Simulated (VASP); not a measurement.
# BC (P6_3/mmc) in VASP: a series of runs

The runs below take BC through single point, relaxation of cell and atoms, with PBE+D3(BJ).

Program: VASP 6.6.1. These are calculated values, not measurements. Logs are shortened: lines on timing, memory, paths and dates and some standing lists are left out, and cuts for length are marked.

### Step 1. The cell of the first run

Symmetry: P6_3/mmc, No. 194, hexagonal system. Conventional cell: a = 2.700 Å, b = 2.700 Å, c = 5.108 Å, α = 90.00°, β = 90.00°, γ = 120.00°. Within 2.1 Å of B (site symmetry -6m2) lie 3 C at 1.56 Å. Within 2.1 Å of C (site symmetry -6m2) lie 3 B at 1.56 Å.

### Step 2. Single point, PBE+D3(BJ), collinear spin

INCAR

```
PREC = Accurate ; ENCUT = 600
EDIFF = 1E-6 ; ISMEAR = 0
SIGMA = 0.1 ; LREAL = F
LASPH = T ; NELM = 200
ALGO = Normal ; ISIF = 2
LWAVE = F ; LCHARG = F
ISPIN = 2 ; MAGMOM = 0 0 1 1
LORBIT = 11 ; GGA = PE
IVDW = 12 ; NBANDS = 19
GGA_COMPAT = F
```

KPOINTS

```
Automatic mesh
0
Gamma
  6 6 4
```

POSCAR

```
BC
1.0
    2.7000739625      0.0000000000      0.0000000000
   -1.3500369813      2.3383326437      0.0000000000
    0.0000000000      0.0000000000      5.1075757254
B C
2 2
Direct
    0.0000000000      0.0000000000      0.7500000000
    0.0000000000      0.0000000000      0.2500000000
    0.3333333333      0.6666666667      0.7500000000
    0.6666666667      0.3333333333      0.2500000000
```

Potentials or basis: VASP PAW PBE potentials, release 64 (B, C).

Run with:

```bash
$ cat potpaw_PBE.64/B/POTCAR potpaw_PBE.64/C/POTCAR > POTCAR
$ mpirun -np 1 vasp_std > vasp.out
```

OUTCAR:

```text
PREC = Accurate
   ENCUT = 600
   EDIFF = 1E-6
   ISMEAR = 0
   LREAL = F
   LASPH = T
   NELM = 200
   ISIF = 2
   ISPIN = 2
   LORBIT = 11
   GGA = PE
   IVDW = 12
 IVDW          = 12

 ion  position               nearest neighbor table
   1  0.000  0.000  0.750-   3 1.56   3 1.56   3 1.56
   2  0.000  0.000  0.250-   4 1.56   4 1.56   4 1.56
   3  0.333  0.667  0.750-   1 1.56   1 1.56   1 1.56
   4  0.667  0.333  0.250-   2 1.56   2 1.56   2 1.56

  LATTYP: Found a hexagonal cell.
 ALAT       =     2.7000739625
 C/A-ratio  =     1.8916428944

  Lattice vectors:

 A1 = (   2.7000739625,   0.0000000000,   0.0000000000)
 A2 = (  -1.3500369813,   2.3383326437,   0.0000000000)
 A3 = (   0.0000000000,   0.0000000000,   5.1075757254)

Analysis of symmetry for initial positions (statically):
=====================================================================
 Subroutine PRICEL returns:
 Original cell was already a primitive cell.

 Routine SETGRP: Setting up the symmetry group for a
 hexagonal supercell.

 Subroutine GETGRP returns: Found 24 space group operations
 (whereof 12 operations were pure point group operations)
 out of a pool of 24 trial point group operations.

The static configuration has the point symmetry D_3d.
 The point group associated with its full space group is D_6h.

Analysis of symmetry for dynamics (positions and initial velocities):
=====================================================================
 Subroutine PRICEL returns:
 Original cell was already a primitive cell.

 Routine SETGRP: Setting up the symmetry group for a
 hexagonal supercell.

 Subroutine GETGRP returns: Found 24 space group operations
 (whereof 12 operations were pure point group operations)
 out of a pool of 24 trial point group operations.

The dynamic configuration has the point symmetry D_3d.
 The point group associated with its full space group is D_6h.

Analysis of structural, dynamic, and magnetic symmetry:
=====================================================================
 Subroutine PRICEL returns:
 Original cell was already a primitive cell.

 Routine SETGRP: Setting up the symmetry group for a
 hexagonal supercell.

 Subroutine GETGRP returns: Found 24 space group operations
 (whereof 12 operations were pure point group operations)
 out of a pool of 24 trial point group operations.

The overall configuration has the point symmetry D_3d.
 The point group associated with its full space group is D_6h.

 Subroutine INISYM returns: Found 24 space group operations
 (whereof 12 operations are pure point group operations),
 and found     1 'primitive' translations

----------------------------------------------------------------------------------------

                                     Primitive cell

  volume of cell :      32.2476

  direct lattice vectors                    reciprocal lattice vectors
     2.700073962  0.000000000  0.000000000     0.370360225  0.213827576  0.000000000
    -1.350036981  2.338332644  0.000000000     0.000000000  0.427655151  0.000000000
     0.000000000  0.000000000  5.107575725     0.000000000  0.000000000  0.195787601

  length of vectors
     2.700073962  2.700073963  5.107575725     0.427655151  0.427655151  0.195787601

  position of ions in fractional coordinates (direct lattice)
     0.000000000  0.000000000  0.750000000
     0.000000000  0.000000000  0.250000000
     0.333333333  0.666666667  0.750000000
     0.666666667  0.333333333  0.250000000

  ion indices of the primitive-cell ions
   primitive index   ion index
                 1           1
                 2           2
                 3           3
                 4           4

----------------------------------------------------------------------------------------

 KPOINTS: Automatic mesh

Automatic generation of k-mesh.
 Grid dimensions read from file:
 generate k-points for:    6    6    4

 Generating k-lattice:

  Cartesian coordinates                     Fractional coordinates (reciprocal lattice)
     0.061726704  0.035637929  0.000000000     0.166666667 -0.000000000  0.000000000
     0.000000000  0.071275859  0.000000000     0.000000000  0.166666667  0.000000000
     0.000000000  0.000000000  0.048946900     0.000000000  0.000000000  0.250000000

  Length of vectors
     0.071275859  0.071275859  0.048946900

  Shift w.r.t. Gamma in fractional coordinates (k-lattice)
     0.000000000  0.000000000  0.000000000

 Subroutine IBZKPT returns following result:
 ===========================================

 Found     21 irreducible k-points:

 Following reciprocal coordinates:
            Coordinates               Weight
  0.000000  0.000000  0.000000      1.000000
  0.166667 -0.000000  0.000000      6.000000
  0.333333 -0.000000  0.000000      6.000000
  0.500000 -0.000000  0.000000      3.000000
  0.166667  0.166667  0.000000      6.000000
  0.333333  0.166667  0.000000     12.000000
[... 13 lines left out ...]
  0.333333  0.166667  0.500000     12.000000
  0.333333  0.333333  0.500000      2.000000
   k-points           NKPTS =     21   k-points in BZ     NKDIM =     21   number of bands    NBANDS=     19
   number of dos      NEDOS =    301   number of ions     NIONS =      4
   total plane-waves  NPLWV =  24192
   dimension x,y,z NGX =    24 NGY =   24 NGZ =   42
   dimension x,y,z NGXF=    48 NGYF=   48 NGZF=   84
   ions per type =               2   2
   NGX,Y,Z   is equivalent  to a cutoff of  14.78, 14.78, 13.67 a.u.
   NGXF,Y,Z  is equivalent  to a cutoff of  29.55, 29.55, 27.34 a.u.
 SYSTEM =  unknown system
   PREC   = accura    normal or accurate (medium, high low for compatibility)
   ISTART =      0    job   : 0-new  1-cont  2-samecut
   ICHARG =      2    charge: 1-file 2-atom 10-const
   ISPIN  =      2    spin polarized calculation?
   LNONCOLLINEAR =      F non collinear calculations
   LSORBIT =      F    spin-orbit coupling
   LASPH  =      T    aspherical Exc in radial PAW
   ENCUT  =  600.0 eV  44.10 Ry    6.64 a.u.   5.39  5.39 10.20*2*pi/ulx,y,z
   NELM   =    200;   NELMIN=  2; NELMDL= -5     # of ELM steps
   EDIFF  = 0.1E-05   stopping-criterion for ELM
   LREAL  =      F    real-space projection
   EDIFFG = 0.1E-04   stopping-criterion for IOM
   NSW    =      0    number of steps for IOM
   IBRION =     -1    ionic relax: 0-MD 1-quasi-New 2-CG
   NFREE  =      0    steps in history (QN), initial steepest desc. (CG)
   ISIF   =      2    stress and relaxation
   ISYM   =      2    0-nonsym 1-usesym 2-fastsym
   POTIM  = 0.5000    time-step for ionic-motion
   TEBEG  =    0.0;   TEEND  =   0.0 temperature during run
   PSTRESS=    0.0 pullay stress
   NELECT =      14.0000    total number of electrons
   NUPDOWN=      -1.0000    fix difference up-down
   EMIN   =  10.00;   EMAX   =-10.00  energy-range for DOS
   EFERMI =   0.00;   METHOD = LEGACY
   ISMEAR =     0;   SIGMA  =   0.10  broadening in eV -4-tet -1-fermi 0-gaus
   EFERMI_NEDOS =   21; number of points for ismear=-14 and -15
   IALGO  =     38    algorithm
   IMIX   =      4    mixing-type and parameters
     AMIX     =   0.40;   BMIX     =  1.00
     AMIX_MAG =   1.60;   BMIX_MAG =  1.00
  volume/ion in A,a.u.               =       8.06        54.40
  Fermi-wavevector in a.u.,A,eV,Ry     =   1.239611  2.342524 20.907178  1.536634
  Thomas-Fermi vector in A             =   2.374086
   LORBIT       =     11    0 simple, 1 ext, 2 COOP (PROOUT), +10 PAW based schemes
   GGA     = PE    functional components
   LHFCALC =     F    Hartree Fock is set to
   AEXX    =    0.0000 exact exchange contribution
   IVDW    =    12    specifies the selected vdW correction
   LEPSILON=     F    determine dielectric tensor
   LRPA    =     F    only Hartree local field effects (RPA)
 spin polarized calculation
 Gauss-broadening in eV      SIGMA  =   0.10
  energy-cutoff  :      600.00
  volume of cell :       32.25
 maximum number of plane-waves:      1100
 NGX is ok and might be reduce to    24
   NGX = 11   NGY = 11   NGZ = 21

 number of electron      14.0000001 magnetization       0.0001641

 number of electron      14.0000001 magnetization      -0.0002171

 Free energy of the ion-electron system (eV)
  ---------------------------------------------------
  ext. energy  EPLUGINS =         0.00000000
  ---------------------------------------------------
  free energy    TOTEN  =       -29.46556874 eV

  energy without entropy =      -29.46199968  energy(sigma->0) =      -29.46378421

 E-fermi :   3.9934     XC(G=0): -11.2428

 val. band max:        3.9762051222   @ k =   0.5000  -0.0000   0.2500
 cond. band min:       4.3543392161   @ k =   0.0000   0.0000   0.0000
 fundamental gap:      0.3781340939
 Fermi energy:         3.9934085201

 spin component 1

 k-point     1 :       0.0000    0.0000    0.0000
  band No.  band energies     occupation
      1     -10.8843      1.00000
      2      -8.4245      1.00000
      3      -2.7347      1.00000
      4       4.3544      0.00000
      5       4.3544      0.00000
      6       4.5379      0.00000
[... 438 lines left out ...]
      5      -1.9963      1.00000
      6      -1.9963      1.00000
[... 11 lines left out ...]
     18      20.8467      0.00000
     19      28.7513      0.00000
 Fermi energy:         3.9934085201

 spin component 2

 k-point     1 :       0.0000    0.0000    0.0000
  band No.  band energies     occupation
      1     -10.8844      1.00000
      2      -8.4246      1.00000
      3      -2.7349      1.00000
      4       4.3543      0.00000
      5       4.3543      0.00000
      6       4.5379      0.00000
[... 439 lines left out ...]
      6      -1.9963      1.00000
[... 11 lines left out ...]
     18      20.8467      0.00000
     19      28.7512      0.00000

------------------------ aborting loop because EDIFF is reached ----------------------------------------

 Edisp (eV)   -0.78972

 E8    (eV) :    -0.2466

  FORCE on cell =-STRESS in cart. coord.  units (eV):
  Direction    XX          YY          ZZ          XY          YZ          ZX
  --------------------------------------------------------------------------------------
  -------------------------------------------------------------------------------------
  Total      -0.06483    -0.06483    -0.10650     0.00000     0.00000     0.00000
  in kB      -3.22098    -3.22098    -5.29155     0.00000     0.00000     0.00000
  external pressure =       -3.91 kB  Pullay stress =        0.00 kB

 VOLUME and BASIS-vectors are now :
 -----------------------------------------------------------------------------
  energy-cutoff  :      600.00
  volume of cell :       32.25
      direct lattice vectors                 reciprocal lattice vectors
     2.700073962  0.000000000  0.000000000     0.370360225  0.213827576  0.000000000
    -1.350036981  2.338332644  0.000000000     0.000000000  0.427655151  0.000000000
     0.000000000  0.000000000  5.107575725     0.000000000  0.000000000  0.195787601

 POSITION                                       TOTAL-FORCE (eV/Angst)
 -----------------------------------------------------------------------------------
      0.00000      0.00000      3.83068        -0.000000      0.000000      0.000000
      0.00000      0.00000      1.27689         0.000000     -0.000000     -0.000000
     -0.00000      1.55889      3.83068         0.000000     -0.000000     -0.000000
      1.35004      0.77944      1.27689         0.000000      0.000000     -0.000000
 -----------------------------------------------------------------------------------
    total drift:                                0.000000     -0.000000     -0.000000

  FREE ENERGIE OF THE ION-ELECTRON SYSTEM (eV)
  ---------------------------------------------------
  free  energy   TOTEN  =       -30.2552908869 eV

  energy  without entropy=      -30.2517218224  energy(sigma->0) =      -30.25350635

 total charge

# of ion       s       p       d       tot
------------------------------------------
    1        0.749   1.324   0.000   2.073
    2        0.749   1.324   0.000   2.073
    3        0.899   1.587   0.000   2.487
    4        0.899   1.587   0.000   2.487
--------------------------------------------------
tot          3.297   5.822   0.000   9.119

 magnetization (x)

# of ion       s       p       d       tot
------------------------------------------
    1        0.000   0.000   0.000   0.000
    2        0.000   0.000   0.000   0.000
    3       -0.000  -0.000   0.000  -0.000
    4       -0.000  -0.000   0.000  -0.000
--------------------------------------------------
tot         -0.000  -0.000   0.000  -0.000
```

Run time: 33 s. Hardware: 1 thread of Intel Xeon 8481C, shared host; peak memory 0.19 GiB.

Results:

```
Free energy                                           : -30.2553 eV
Pressure                                              : -0.4 GPa
Band gap on the k mesh                                : zero (filled and empty bands overlap)
Net moment                                            : 0.00 μB per cell
Valence electrons inside the program's atomic spheres : B 2.07; C 2.49
Dispersion energy per atom                            : -0.197 eV
```

Stress tensor (GPa, compression positive):
```
-0.32  0.00  0.00
 0.00 -0.32  0.00
 0.00  0.00 -0.53
```

Caveat: the k points lie up to 0.45 Å⁻¹ apart, too coarse for converged energies and pressures of a metal.

### Step 3. Relaxation of cell and atoms, PBE+D3(BJ)

This run uses another cell than the first one, of 11.59 Å³/atom.

INCAR

```
  PREC = Accurate
  ENCUT = 600
  EDIFF = 1E-7
  ISMEAR = 0
  SIGMA = 0.1
  LREAL = False
  LASPH = True
  NELM = 120
  ALGO = Normal
  ISIF = 3
  LWAVE = False
  LCHARG = False
  GGA = PE
  IVDW = 12
  IBRION = 2
  NSW = 90
  EDIFFG = -0.04
  GGA_COMPAT = False
  NELMIN = 4
```

KPOINTS is that of step 2.

POSCAR

```
BC
1.0
    2.7378281700      0.0000000000      0.0000000000
   -1.3689140900      2.3710287500      0.0000000000
    0.0000000000      0.0000000000      7.1400000000
B C
2 2
Direct
    0.0000000000      0.0000000000      0.7500000000
    0.0000000000      0.0000000000      0.2500000000
    0.3333333300      0.6666666700      0.7500000000
    0.6666666700      0.3333333300      0.2500000000
```

Potentials or basis: VASP PAW PBE potentials, release 64 (B, C).

Run with:

```bash
$ cat potpaw_PBE.64/B/POTCAR potpaw_PBE.64/C/POTCAR > POTCAR
$ mpirun -np 1 vasp_std > vasp.out
```

It took 2.4 min on 1 thread of Intel Xeon (Emerald Rapids), shared host; peak memory 0.19 GiB.

Results (log left out):

```
Free energy                           : -30.2664 eV
Relaxed volume                        : 8.01 Å³/atom
Relaxed cell                          : a = 2.700 Å, b = 2.700 Å, c = 5.074 Å, α = 90.00°, β = 90.00°, γ = 120.00°
Space group after relaxing (to 0.1 Å) : P6_3/mmc (No. 194)
Energy gained by relaxing             : 91.3 meV/atom
Ionic steps                           : 18
Pressure after relaxing               : -0.1 GPa
Band gap on the k mesh                : zero (bands 7 and 8 overlap by 2.99 eV)
Dispersion energy per atom            : -0.199 eV
```

The path:
| step | energy change (eV) | largest force (eV/Å) | pressure (GPa) | volume (Å³) |
| --- | --- | --- | --- | --- |
| 1 | 0.0000 | 0.0000 | -9.55 | 46.35 |
| 2 | 0.0734 | 0.0000 | 14.12 | 41.84 |
| 3 | -0.0891 | 0.0000 | -0.65 | 44.37 |
| 4 | -0.0891 | 0.0000 | -0.46 | 44.33 |
| 5 | -0.0909 | 0.0000 | -0.46 | 44.13 |
| 6 | -0.0960 | 0.0000 | -0.46 | 43.52 |
| 7 | -0.1079 | 0.0000 | -0.44 | 42.31 |
| 8 | -0.1430 | 0.0000 | 0.03 | 39.90 |
| 9 | -0.2273 | 0.0000 | 4.53 | 35.11 |
| 10 | 0.2451 | 0.0000 | 35.68 | 25.65 |
| 11 | -0.2311 | 0.0000 | 4.92 | 34.74 |
| 12 | -0.3116 | 0.0000 | 12.24 | 30.18 |
| 13 | -0.2789 | 0.0000 | 6.78 | 33.23 |
| 14 | -0.3259 | 0.0000 | 9.49 | 31.38 |
| 15 | -0.3257 | 0.0000 | 9.98 | 31.13 |
| 16 | -0.3466 | 0.0000 | 6.78 | 31.40 |
| 17 | -0.3644 | 0.0000 | -1.40 | 32.16 |
| 18 | -0.3653 | 0.0000 | -0.06 | 32.03 |

Final structure:
```yaml
crystal:
  lattice:
    - [2.69970, 0.00000, 0.00000]
    - [-1.34985, 2.33801, 0.00000]
    - [0.00000, 0.00000, 5.07418]
  atoms:
    - { symbol: B, position: [0.00000, 0.00000, 0.75000] }
    - { symbol: B, position: [0.00000, 0.00000, 0.25000] }
    - { symbol: C, position: [0.33333, 0.66667, 0.75000] }
    - { symbol: C, position: [0.66667, 0.33333, 0.25000] }
```

Levels at points of the mesh, in eV from the Fermi level:
| k point | band 4 | band 5 | band 6 | band 7 | band 8 | band 9 | band 10 | band 11 |
| --- | --- | --- | --- | --- | --- | --- | --- | --- |
| (0.00, 0.00, 0.00) | 0.33 | 0.33 | 0.52 | 0.52 | 0.73 | 9.91 | 10.35 | 10.35 |
| (0.50, 0.00, 0.00) | -6.43 | -2.76 | -1.83 | -1.27 | -0.59 | 5.02 | 7.67 | 8.25 |
| (0.00, 0.00, 0.50) | -3.32 | 0.43 | 0.43 | 0.43 | 0.43 | 10.31 | 10.31 | 10.31 |
| (0.50, 0.00, 0.50) | -7.63 | -2.32 | -2.32 | 0.64 | 0.64 | 4.19 | 4.19 | 9.64 |

Caveat: the k points lie up to 0.45 Å⁻¹ apart in the final cell, too coarse for converged energies and pressures of a metal; the volume moved by over 15 % at a fixed basis, so the end points are rough.

[end of part 1 of 2]

The gap in the log of VASP goes by the Fermi energy; the results here count the filled bands.